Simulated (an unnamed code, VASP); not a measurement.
## HfMoSe4 in VASP and in the unnamed code

```
Hf Mo Se
1.0
     0.00000    3.90429    3.90429
     3.90429    0.00000    3.90429
     3.90429    3.90429    0.00000
Hf Mo Se
1 1 4
Direct
  0.00000 0.00000 0.00000
  0.25000 0.25000 0.25000
  0.62477 0.62477 0.12568
  0.62477 0.62477 0.62477
  0.12568 0.62477 0.62477
  0.62477 0.12568 0.62477
```

Change from the starting cell: species swapped into the YHoCo4 type (F-43m, No. 216).

Alike in both runs: functional PBE; k mesh 4 × 4 × 4; occupations gaussian, width 0.1 eV; collinear spin.

The unnamed code relaxed the structure, and its values are those at the end. VASP's run is a single point on that final structure, the one shown.

```csv
,VASP,unnamed code
version,VASP 6.6.1,unnamed code
potentials or method,"VASP PAW PBE potentials, release 64 (Hf_pv, Mo_sv, Se)","scalar-relativistic, plane waves, PAW"
plane-wave cutoff (eV),520,420
valence electrons in the cell,48,104
```

```tsv
	VASP	unnamed code	unnamed code less VASP
gap on the k mesh at the Fermi level (eV)	none	none	-
pressure (GPa)	-0.1	0.1	+0.12
rms of the force components (eV/Å)	0.019	0.018	-0.0019
net moment per atom (μB)	0.19	0.19	-0.001
size of the moment on the site where the two differ most (μB)	1.15	1.18	+0.029
```

Site moments also hang on the region over which each program counts them. A gap of «none» marks a metal or a gap that the smearing closes. VASP's potentials hold 48 valence electrons a cell and the unnamed code's 104, so a difference there can come from the potentials and not from the codes.

Spin-orbit coupling is off throughout.

Run times:

|  | VASP | unnamed code |
| --- | --- | --- |
| wall time | not given | 164 s |
| run on | 1 core | 1 thread |
| processor | Intel Xeon 8259CL | Arm Neoverse V1 |
| launch command | `mpirun -np 1 vasp_std > vasp.out` | `dft run input.yaml --threads 1 --pin off --max-ram 2560MiB --backend cpu --events-out ev --progress --plain --runs-dir out` |

Each time is that of a single run on a host shared with other jobs, which can slow it. The unnamed code's time covers its whole relaxation, of 6 steps. The unnamed code was a development build. These times show the scale of the cost.
